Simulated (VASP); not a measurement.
# Ca2MgAgC6N6 (Fm-3m) in VASP: single point with PBE

Aim: the single point of Ca2MgAgC6N6 with PBE.

Everything below comes from runs of VASP 6.6.1. Logs are shortened: lines on timing, memory, paths and dates and some standing lists are left out, and cuts for length are marked.

### Step 1. The cell of the first run

The structure is cubic, space group Fm-3m (No. 225). Conventional cell: a = 10.534 Å, b = 10.534 Å, c = 10.534 Å, α = 90.00°, β = 90.00°, γ = 90.00°. Within 4.9 Å of Ca (site symmetry -43m) lie 12 N at 3.77 Å and 12 C at 3.77 Å and 4 Mg at 4.56 Å and 4 Ag at 4.56 Å. Mg (site symmetry m-3m) has 6 N at 2.07 Å within 2.7 Å. Ag (site symmetry m-3m) has 6 C at 2.02 Å within 2.7 Å. C (site symmetry 4mm) has 1 N at 1.17 Å within 1.6 Å. Within 1.6 Å of N (site symmetry 4mm) lie 1 C at 1.17 Å.

### Step 2. Single point, PBE

Contents of INCAR:

```
SYSTEM = Ca2MgAgC6N6
  ALGO = Normal
  EDIFF = 1E-6
  ENCUT = 520
  GGA = PE
  ISIF = 2
  ISMEAR = 0
  LASPH = .True.
  LCHARG = .False.
  LREAL = Auto
  LWAVE = .False.
  NBANDS = 58
  NELM = 100
  PREC = Accurate
  SIGMA = 0.1
```

Contents of KPOINTS:

```
k-points
0
Gamma
  4 4 4
  0 0 0
```

Contents of POSCAR:

```
Ca2MgAgC6N6
1.0
    0.0000000000      5.2670000000      5.2670000000
    5.2670000000      0.0000000000      5.2670000000
    5.2670000000      5.2670000000      0.0000000000
Ca Mg Ag C N
2 1 1 6 6
Direct
    0.2500000000      0.2500000000      0.2500000000
    0.7500000000      0.7500000000      0.7500000000
    0.5000000000      0.5000000000      0.5000000000
    0.0000000000      0.0000000000      0.0000000000
    0.8080501200      0.1919498800      0.1919498800
    0.1919498800      0.8080501200      0.1919498800
    0.1919498800      0.1919498800      0.8080501200
    0.1919498800      0.8080501200      0.8080501200
    0.8080501200      0.1919498800      0.8080501200
    0.8080501200      0.8080501200      0.1919498800
    0.6969812000      0.3030188000      0.3030188000
    0.3030188000      0.6969812000      0.3030188000
    0.3030188000      0.3030188000      0.6969812000
    0.3030188000      0.6969812000      0.6969812000
    0.6969812000      0.3030188000      0.6969812000
    0.6969812000      0.6969812000      0.3030188000
```

Potentials or basis: VASP PAW PBE potentials, release 64 (Ca_sv, Mg, Ag, C, N).

Run with:

```
cat potpaw_PBE.64/Ca_sv/POTCAR potpaw_PBE.64/Mg/POTCAR potpaw_PBE.64/Ag/POTCAR potpaw_PBE.64/C/POTCAR potpaw_PBE.64/N/POTCAR > POTCAR
mpirun -np 1 vasp_std > vasp.out
```

OUTCAR:

```text
SYSTEM = Ca2MgAgC6N6
   EDIFF = 1E-6
   ENCUT = 520
   GGA = PE
   ISIF = 2
   ISMEAR = 0
   LASPH = .True.
   LREAL = Auto
   NELM = 100
   PREC = Accurate

 ion  position               nearest neighbor table
   1  0.250  0.250  0.250-
   2  0.750  0.750  0.750-
   3  0.500  0.500  0.500-  11 2.07  12 2.07  13 2.07  14 2.07  15 2.07  16 2.07
   4  0.000  0.000  0.000-   5 2.02   6 2.02   7 2.02   8 2.02   9 2.02  10 2.02
   5  0.808  0.192  0.192-  11 1.17   4 2.02
   6  0.192  0.808  0.192-  12 1.17   4 2.02
   7  0.192  0.192  0.808-  13 1.17   4 2.02
   8  0.192  0.808  0.808-  14 1.17   4 2.02
   9  0.808  0.192  0.808-  15 1.17   4 2.02
  10  0.808  0.808  0.192-  16 1.17   4 2.02
  11  0.697  0.303  0.303-   5 1.17   3 2.07
  12  0.303  0.697  0.303-   6 1.17   3 2.07
  13  0.303  0.303  0.697-   7 1.17   3 2.07
  14  0.303  0.697  0.697-   8 1.17   3 2.07
  15  0.697  0.303  0.697-   9 1.17   3 2.07
  16  0.697  0.697  0.303-  10 1.17   3 2.07

  LATTYP: Found a face centered cubic cell.
 ALAT       =    10.5340000000

  Lattice vectors:

 A1 = (   0.0000000000,   5.2670000000,   5.2670000000)
 A2 = (   5.2670000000,   0.0000000000,   5.2670000000)
 A3 = (   5.2670000000,   5.2670000000,   0.0000000000)

Analysis of symmetry for initial positions (statically):
=====================================================================
 Subroutine PRICEL returns:
 Original cell was already a primitive cell.

 Routine SETGRP: Setting up the symmetry group for a
 face centered cubic supercell.

 Subroutine GETGRP returns: Found 48 space group operations
 (whereof 48 operations were pure point group operations)
 out of a pool of 48 trial point group operations.

The static configuration has the point symmetry O_h .

Analysis of symmetry for dynamics (positions and initial velocities):
=====================================================================
 Subroutine PRICEL returns:
 Original cell was already a primitive cell.

 Routine SETGRP: Setting up the symmetry group for a
 face centered cubic supercell.

 Subroutine GETGRP returns: Found 48 space group operations
 (whereof 48 operations were pure point group operations)
 out of a pool of 48 trial point group operations.

The dynamic configuration has the point symmetry O_h .

 Subroutine INISYM returns: Found 48 space group operations
 (whereof 48 operations are pure point group operations),
 and found     1 'primitive' translations

----------------------------------------------------------------------------------------

                                     Primitive cell

  volume of cell :     292.2267

  direct lattice vectors                    reciprocal lattice vectors
     0.000000000  5.267000000  5.267000000    -0.094930701  0.094930701  0.094930701
     5.267000000  0.000000000  5.267000000     0.094930701 -0.094930701  0.094930701
     5.267000000  5.267000000  0.000000000     0.094930701  0.094930701 -0.094930701

  length of vectors
     7.448662833  7.448662833  7.448662833     0.164424797  0.164424797  0.164424797

  position of ions in fractional coordinates (direct lattice)
     0.250000000  0.250000000  0.250000000
     0.750000000  0.750000000  0.750000000
     0.500000000  0.500000000  0.500000000
     0.000000000  0.000000000  0.000000000
     0.808050120  0.191949880  0.191949880
     0.191949880  0.808050120  0.191949880
[... 8 lines left out ...]
     0.696981200  0.303018800  0.696981200
     0.696981200  0.696981200  0.303018800

  ion indices of the primitive-cell ions
   primitive index   ion index
                 1           1
                 2           2
                 3           3
                 4           4
                 5           5
                 6           6
[... 8 lines left out ...]
                15          15
                16          16

----------------------------------------------------------------------------------------

 KPOINTS: k-points

Automatic generation of k-mesh.
 Grid dimensions read from file:
 generate k-points for:    4    4    4

 Generating k-lattice:

  Cartesian coordinates                     Fractional coordinates (reciprocal lattice)
    -0.023732675  0.023732675  0.023732675     0.250000000  0.000000000  0.000000000
     0.023732675 -0.023732675  0.023732675     0.000000000  0.250000000  0.000000000
     0.023732675  0.023732675 -0.023732675     0.000000000  0.000000000  0.250000000

  Length of vectors
     0.041106199  0.041106199  0.041106199

  Shift w.r.t. Gamma in fractional coordinates (k-lattice)
     0.000000000  0.000000000  0.000000000

 Subroutine IBZKPT returns following result:
 ===========================================

 Found      8 irreducible k-points:

 Following reciprocal coordinates:
            Coordinates               Weight
  0.000000  0.000000  0.000000      1.000000
  0.250000  0.000000  0.000000      8.000000
  0.500000  0.000000  0.000000      4.000000
  0.250000  0.250000  0.000000      6.000000
  0.500000  0.250000  0.000000     24.000000
 -0.250000  0.250000  0.000000     12.000000
  0.500000  0.500000  0.000000      3.000000
 -0.250000  0.500000  0.250000      6.000000
   k-points           NKPTS =      8   k-points in BZ     NKDIM =      8   number of bands    NBANDS=     58
   number of dos      NEDOS =    301   number of ions     NIONS =     16
   total plane-waves  NPLWV = 175616
   dimension x,y,z NGX =    56 NGY =   56 NGZ =   56
   dimension x,y,z NGXF=   112 NGYF=  112 NGZF=  112
   ions per type =               2   1   1   6   6
   NGX,Y,Z   is equivalent  to a cutoff of  12.50, 12.50, 12.50 a.u.
   NGXF,Y,Z  is equivalent  to a cutoff of  25.00, 25.00, 25.00 a.u.
 SYSTEM =  Ca2MgAgC6N6
   PREC   = accura    normal or accurate (medium, high low for compatibility)
   ISTART =      0    job   : 0-new  1-cont  2-samecut
   ICHARG =      2    charge: 1-file 2-atom 10-const
   ISPIN  =      1    spin polarized calculation?
   LNONCOLLINEAR =      F non collinear calculations
   LSORBIT =      F    spin-orbit coupling
   LASPH  =      T    aspherical Exc in radial PAW
   ENCUT  =  520.0 eV  38.22 Ry    6.18 a.u.  13.85 13.85 13.85*2*pi/ulx,y,z
   NELM   =    100;   NELMIN=  2; NELMDL= -5     # of ELM steps
   EDIFF  = 0.1E-05   stopping-criterion for ELM
   LREAL  =      T    real-space projection
   EDIFFG = 0.1E-04   stopping-criterion for IOM
   NSW    =      0    number of steps for IOM
   IBRION =     -1    ionic relax: 0-MD 1-quasi-New 2-CG
   NFREE  =      0    steps in history (QN), initial steepest desc. (CG)
   ISIF   =      2    stress and relaxation
   ISYM   =      2    0-nonsym 1-usesym 2-fastsym
   POTIM  = 0.5000    time-step for ionic-motion
   TEBEG  =    0.0;   TEEND  =   0.0 temperature during run
   PSTRESS=    0.0 pullay stress
   NELECT =      87.0000    total number of electrons
   NUPDOWN=      -1.0000    fix difference up-down
   EMIN   =  10.00;   EMAX   =-10.00  energy-range for DOS
   EFERMI =   0.00;   METHOD = LEGACY
   ISMEAR =     0;   SIGMA  =   0.10  broadening in eV -4-tet -1-fermi 0-gaus
   EFERMI_NEDOS =   21; number of points for ismear=-14 and -15
   IALGO  =     38    algorithm
   IMIX   =      4    mixing-type and parameters
     AMIX     =   0.40;   BMIX     =  1.00
     AMIX_MAG =   1.60;   BMIX_MAG =  1.00
  volume/ion in A,a.u.               =      18.26       123.25
  Fermi-wavevector in a.u.,A,eV,Ry     =   1.093137  2.065729 16.258262  1.194949
  Thomas-Fermi vector in A             =   2.229416
   LORBIT       =      0    0 simple, 1 ext, 2 COOP (PROOUT), +10 PAW based schemes
   GGA     = PE    functional components
   LHFCALC =     F    Hartree Fock is set to
   AEXX    =    0.0000 exact exchange contribution
   IVDW    =     0    specifies the selected vdW correction
   LEPSILON=     F    determine dielectric tensor
   LRPA    =     F    only Hartree local field effects (RPA)
 non-spin polarized calculation
 Gauss-broadening in eV      SIGMA  =   0.10
  energy-cutoff  :      520.00
  volume of cell :      292.23
 maximum number of plane-waves:      7896
   NGX = 27   NGY = 27   NGZ = 27

 number of electron      87.0000001 magnetization

 Free energy of the ion-electron system (eV)
  ---------------------------------------------------
  ext. energy  EPLUGINS =         0.00000000
  ---------------------------------------------------
  free energy    TOTEN  =      -103.79185609 eV

  energy without entropy =     -103.73681325  energy(sigma->0) =     -103.76433467

 E-fermi :   3.2303     XC(G=0):  -8.1861

 val. band max:        3.2267434139   @ k =   0.5000   0.2500   0.0000
 cond. band min:       3.2639233465   @ k =   0.5000   0.5000   0.0000
 fundamental gap:      0.0371799326
 Fermi energy:         3.2303490431

 k-point     1 :       0.0000    0.0000    0.0000
  band No.  band energies     occupation
      1     -41.2011      2.00000
      2     -41.2010      2.00000
      3     -22.1440      2.00000
      4     -22.1440      2.00000
      5     -22.1440      2.00000
      6     -22.1426      2.00000
[... 47 lines left out ...]
     54       4.3487      0.00000
     55       4.3487      0.00000

 k-point     2 :       0.2500    0.0000    0.0000
  band No.  band energies     occupation
      1     -41.2011      2.00000
      2     -41.2010      2.00000
      3     -22.1439      2.00000
      4     -22.1438      2.00000
      5     -22.1438      2.00000
      6     -22.1429      2.00000
[... 47 lines left out ...]
     54       4.2759      0.00000
     55       4.2759      0.00000

 k-point     3 :       0.5000    0.0000    0.0000
  band No.  band energies     occupation
      1     -41.2010      2.00000
      2     -41.2010      2.00000
      3     -22.1435      2.00000
      4     -22.1435      2.00000
      5     -22.1434      2.00000
      6     -22.1434      2.00000
[... 47 lines left out ...]
     54       4.2146      0.00000
     55       4.2375      0.00000

 k-point     4 :       0.2500    0.2500    0.0000
  band No.  band energies     occupation
      1     -41.2011      2.00000
      2     -41.2010      2.00000
      3     -22.1442      2.00000
      4     -22.1442      2.00000
      5     -22.1436      2.00000
      6     -22.1432      2.00000
[... 47 lines left out ...]
     54       4.2080      0.00000
     55       4.3739      0.00000

 k-point     5 :       0.5000    0.2500    0.0000
  band No.  band energies     occupation
      1     -41.2011      2.00000
      2     -41.2010      2.00000
      3     -22.1442      2.00000
      4     -22.1441      2.00000
      5     -22.1440      2.00000
      6     -22.1428      2.00000
[... 47 lines left out ...]
     54       4.2635      0.00000
     55       4.2764      0.00000

 k-point     6 :      -0.2500    0.2500    0.0000
  band No.  band energies     occupation
      1     -41.2011      2.00000
      2     -41.2010      2.00000
      3     -22.1443      2.00000
      4     -22.1436      2.00000
      5     -22.1435      2.00000
      6     -22.1433      2.00000
[... 47 lines left out ...]
     54       4.1796      0.00000
     55       4.3218      0.00000

 k-point     7 :       0.5000    0.5000    0.0000
  band No.  band energies     occupation
      1     -41.2011      2.00000
      2     -41.2010      2.00000
      3     -22.1446      2.00000
      4     -22.1443      2.00000
      5     -22.1443      2.00000
      6     -22.1425      2.00000
[... 47 lines left out ...]
     54       4.3987      0.00000
     55       4.3992      0.00000

 k-point     8 :      -0.2500    0.5000    0.2500
  band No.  band energies     occupation
      1     -41.2010      2.00000
      2     -41.2010      2.00000
      3     -22.1445      2.00000
      4     -22.1445      2.00000
      5     -22.1434      2.00000
      6     -22.1434      2.00000
[... 47 lines left out ...]
     54       4.3525      0.00000
     55       4.3525      0.00000
 [bands above 55 left out]

------------------------ aborting loop because EDIFF is reached ----------------------------------------

  FORCE on cell =-STRESS in cart. coord.  units (eV):
  Direction    XX          YY          ZZ          XY          YZ          ZX
  --------------------------------------------------------------------------------------
  -------------------------------------------------------------------------------------
  Total       19.8811254     19.8811254     19.8811254      0.0000000      0.0000000      0.0000000
  in kB      109.0012796    109.0012796    109.0012796      0.0000000      0.0000000      0.0000000
  external PRESSURE =     109.0012796 kB  Pullay stress =       0.0000000 kB

 VOLUME and BASIS-vectors are now :
 -----------------------------------------------------------------------------
  energy-cutoff  :      520.00
  volume of cell :      292.23
      direct lattice vectors                 reciprocal lattice vectors
     0.000000000  5.267000000  5.267000000    -0.094930701  0.094930701  0.094930701
     5.267000000  0.000000000  5.267000000     0.094930701 -0.094930701  0.094930701
     5.267000000  5.267000000  0.000000000     0.094930701  0.094930701 -0.094930701

 POSITION                                       TOTAL-FORCE (eV/Angst)
 -----------------------------------------------------------------------------------
      2.63350      2.63350      2.63350         0.000000     -0.000000     -0.000000
      7.90050      7.90050      7.90050        -0.000000     -0.000000      0.000000
      5.26700      5.26700      5.26700         0.000000     -0.000000      0.000000
      0.00000      0.00000      0.00000        -0.000000     -0.000000     -0.000000
      2.02200      5.26700      5.26700         3.022618     -0.000000      0.000000
      5.26700      2.02200      5.26700         0.000000      3.022618      0.000000
[... 8 lines left out ...]
      5.26700      7.34200      5.26700         0.000000     -0.476511      0.000000
      5.26700      5.26700      7.34200         0.000000     -0.000000     -0.476511
 -----------------------------------------------------------------------------------
    total drift:                                0.000000      0.000000      0.000000

  FREE ENERGIE OF THE ION-ELECTRON SYSTEM (eV)
  ---------------------------------------------------
  free  energy   TOTEN  =      -103.7918560912 eV

  energy  without entropy=     -103.7368132496  energy(sigma->0) =     -103.76433467
```

Run time: 3.5 min. Hardware: 1 thread of Intel Xeon 6975P-C (Granite Rapids), shared host; peak memory 0.48 GiB.

Results:

```yaml
Free_energy: -103.7919 eV
Pressure: 10.9 GPa
Largest_force: 3.023 eV/Å
Band_gap_on_the_k_mesh: zero (an odd number of electrons rules out a gap without spin polarisation)
```

Forces on the atoms (eV/Å):
```
Ca   0.000  0.000  0.000
Ca   0.000  0.000  0.000
Mg   0.000  0.000  0.000
Ag   0.000  0.000  0.000
C    3.023  0.000  0.000
C    0.000  3.023  0.000
C    0.000  0.000  3.023
C   -3.023  0.000  0.000
C    0.000 -3.023  0.000
C    0.000  0.000 -3.023
N    0.477  0.000  0.000
N    0.000  0.477  0.000
N    0.000  0.000  0.477
N   -0.477  0.000  0.000
N    0.000 -0.477  0.000
N    0.000  0.000 -0.477
```

Levels at points of the mesh, in eV from the Fermi level:
| k point | band 40 | band 41 | band 42 | band 43 | band 44 | band 45 | band 46 | band 47 | band 48 | band 49 |
| --- | --- | --- | --- | --- | --- | --- | --- | --- | --- | --- |
| (0.00, 0.00, 0.00) | -5.18 | -5.18 | -1.02 | -0.29 | -0.29 | 0.40 | 0.58 | 0.58 | 0.58 | 0.68 |
| (0.50, 0.00, 0.00) | -4.89 | -4.89 | -0.16 | -0.16 | 0.05 | 0.06 | 0.69 | 0.69 | 0.85 | 0.85 |
| (0.50, 0.50, 0.00) | -4.94 | -4.82 | -0.29 | 0.03 | 0.06 | 0.45 | 0.63 | 0.88 | 0.92 | 0.97 |

Caveat: the cell stands under pressure; an odd number of electrons without spin polarisation forces a metal; a magnetic or distorted state may lie lower.

The gap in the log of VASP goes by the Fermi energy; the results here count the filled bands.